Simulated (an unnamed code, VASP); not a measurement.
**Fe5Co3: VASP beside the unnamed code**

```
CELL_PARAMETERS angstrom
-2.93897 2.93897 2.93897
2.93897 -2.93897 2.93897
2.93897 2.93897 -2.93897
ATOMIC_POSITIONS crystal
Fe 0.00000 0.00000 0.00000
Fe 0.00000 0.00000 0.50000
Fe 0.00000 0.50000 0.00000
Fe 0.50000 0.00000 0.00000
Fe 0.50000 0.50000 0.50000
Co 0.00000 0.50000 0.50000
Co 0.50000 0.50000 0.00000
Co 0.50000 0.00000 0.50000
```

Alike in both runs: task single point; functional PBE; k mesh 10 × 10 × 10; occupations gaussian, width 0.1 eV; collinear spin.

```csv
,VASP,unnamed code
version,VASP 6.6.1,unnamed code
potentials or method,"VASP PAW PBE potentials, release 64 (Fe, Co)","scalar-relativistic, plane waves, PAW"
plane-wave cutoff (eV),520,420
valence electrons in the cell,67,131
```

The unnamed code gave:

| Quantity | Value |
| --- | --- |
| gap on the k mesh at the Fermi level (eV) | none |
| pressure (GPa) | -15.0 |
| net moment per atom (μB) | 2.35 |
| size of the moment on the site where the two differ most (μB) | 1.83 |

Question: Estimate VASP's values.

Answer: gap on the k mesh at the Fermi level (eV): none; pressure (GPa): -15.1; net moment per atom (μB): 2.35; size of the moment on the site where the two differ most (μB): 1.76.

Site moments also hang on the region over which each program counts them. A gap of «none» marks a metal or a gap that the smearing closes. VASP's potentials hold 67 valence electrons a cell and the unnamed code's 131, so a difference there can come from the potentials and not from the codes.

Cost of the runs:

|  | VASP | unnamed code |
| --- | --- | --- |
| wall time | not given | 87 s |
| run on | 1 core | 2 threads |
| processor | virtual AMD Turin | AMD EPYC (Zen 3) |
| launch command | `mpirun -np 1 vasp_std > vasp.out` | `dft run input.yaml --threads 2 --pin off --max-ram 5120MiB --backend cpu --events-out ev --progress --plain --runs-dir out` |

Each run was timed once on a shared host, so it is rough. A time includes anything else that the run computed. The unnamed code was a development build.
